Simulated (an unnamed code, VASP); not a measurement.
**HfS2: VASP beside the unnamed code**

INCAR

```
  PREC = Accurate
  ENCUT = 400
  EDIFF = 1E-6
  ISMEAR = 0
  SIGMA = 0.04
  LREAL = False
  LASPH = True
  NELM = 120
  ALGO = Normal
  ISIF = 2
  LWAVE = False
  LCHARG = False
  LDIPOL = True
  IDIPOL = 3
  DIPOL = 0.5 0.5 0.752
  GGA = PE
  IVDW = 12
  NBANDS = 18
  GGA_COMPAT = False
  NELMDL = -8
```

Contents of KPOINTS:

```
Automatic mesh
0
Gamma
  12 12 1
```

File POSCAR:

```
HfS2
1.0
    3.6178544833      0.0000000000      0.0000000000
   -1.8089272417      3.1331538897      0.0000000000
    0.0000000000      0.0000000000     34.0954311455
S Hf
2 1
Direct
    0.3333333333      0.6666666667      0.7083756899
    0.6666666667      0.3333333333      0.7943265902
    1.0000000000      0.0000000000      0.7519697307
```

Input for the unnamed code:

```yaml
crystal:
  lattice:
    - [3.6178544504, 0.0, 0.0]
    - [-1.8089272252, 3.1331538613, 0.0]
    - [0.0, 0.0, 34.0954311448]
  atoms:
    - { symbol: S, position: [0.3333333333, 0.6666666667, 0.7083756922] }
    - { symbol: Hf, position: [1.0, 0.0, 0.7519697339] }
    - { symbol: S, position: [0.6666666667, 0.3333333333, 0.794326594] }
basis:
  ecutwfc: 420
kpoints:
  mp_grid: { grid: [12, 12, 1] }
hamiltonian:
  xc: pbe
  dispersion: d3bj
  pseudopotentials: { kind: paw, paw: { folder: soft_1 } }
scf:
  occupations: { method: gaussian, width: 0.04 }
  n_extra_bands: 7
  max_iter: 160
output:
  forces: true
  eigenvalues: true
efield:
  axis: 3
  dipole_correction: true
```

Alike in both runs: task single point; functional PBE; dispersion D3(BJ); k mesh 12 × 12 × 1; occupations gaussian, width 0.04 eV; no spin polarisation.

|  | VASP | unnamed code |
| --- | --- | --- |
| version | VASP 6.6.1 | unnamed code |
| potentials or method | VASP PAW PBE potentials, release 64 (S, Hf_pv), cutoff 400 eV | scalar-relativistic, plane waves, PAW |
| valence electrons in the cell | 22 | 38 |

```tsv
	VASP	unnamed code	unnamed code less VASP
gap on the k mesh at the Fermi level (eV)	1.19	1.18	-0.015
least direct gap on the mesh (eV)	2.07	2.05	-0.019
rms of the force components (eV/Å)	0.174	0.161	-0.0128
```

VASP's potentials hold 22 valence electrons a cell and the unnamed code's 38, so a difference there can come from the potentials and not from the codes.

Spin-orbit coupling is off throughout.

Time and hardware:

- unnamed code: 8.7 s of wall time on 2 threads of an AMD EPYC 7R13 (Zen 3), started by `dft run input.yaml --threads 2 --pin off --max-ram 32768MiB --backend cpu --events-out ev --progress --plain --runs-dir out`.

Each time is that of a single run on a host shared with other jobs, which can slow it. A run may also have computed things that aren't shown. The unnamed code was a development build.
